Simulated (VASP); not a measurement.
# GaB4: single point with PBE

GaB4, a sheet with vacuum:

```
Ga B
1.0
     3.00175    0.00000    0.00000
    -1.50087    2.59959    0.00000
     0.00000    0.00000   30.00066
Ga B
1 4
Direct
  0.00000 0.00000 0.29999
  0.33333 0.66667 0.24345
  0.66667 0.33333 0.24345
  0.33333 0.66667 0.35654
  0.66667 0.33333 0.35654
```

- Program: VASP 6.6.1
- Task: single point
- Functional: PBE
- Potentials or basis: VASP PAW PBE potentials, release 64 (Ga_d, B)
- Cutoff: 420 eV
- k mesh: 12 × 12 × 1
- Occupations: gaussian, width 0.1 eV
- Spin: no spin polarisation
- Dipole correction: yes
- Further INCAR settings: ALGO = Normal; EDIFF = 1e-06; NBANDS = 20; NELMDL = -8

```yaml
Largest_force: 0.009 eV/Å
Band_gap_on_the_k_mesh: zero (an odd number of electrons rules out a gap without spin polarisation)
Work_function_of_the_upper_face: 5.63 eV
Work_function_of_the_lower_face: 5.63 eV
```

Forces on the atoms (eV/Å):
```
Ga   0.000  0.000  0.000
B    0.000  0.000 -0.009
B    0.000  0.000 -0.009
B    0.000  0.000  0.009
B    0.000  0.000  0.009
```

Levels at points of the mesh, in eV from the Fermi level:
| k point | band 9 | band 10 | band 11 | band 12 | band 13 | band 14 | band 15 | band 16 | band 17 | band 18 |
| --- | --- | --- | --- | --- | --- | --- | --- | --- | --- | --- |
| (0.00, 0.00, 0.00) | -3.15 | 0.85 | 0.85 | 0.98 | 0.98 | 3.47 | 5.25 | 5.59 | 5.91 | 6.07 |
| (0.50, 0.00, 0.00) | -6.98 | -2.28 | -2.21 | -1.45 | -0.99 | 1.06 | 3.10 | 4.21 | 6.12 | 7.50 |

Wall time 2.1 min on 1 thread of Intel(R) Xeon(R) Processor (Emerald Rapids) (shared host), peak memory 0.3 GiB.

Caveat: an odd number of electrons without spin polarisation forces a metal; a magnetic or distorted state may lie lower.
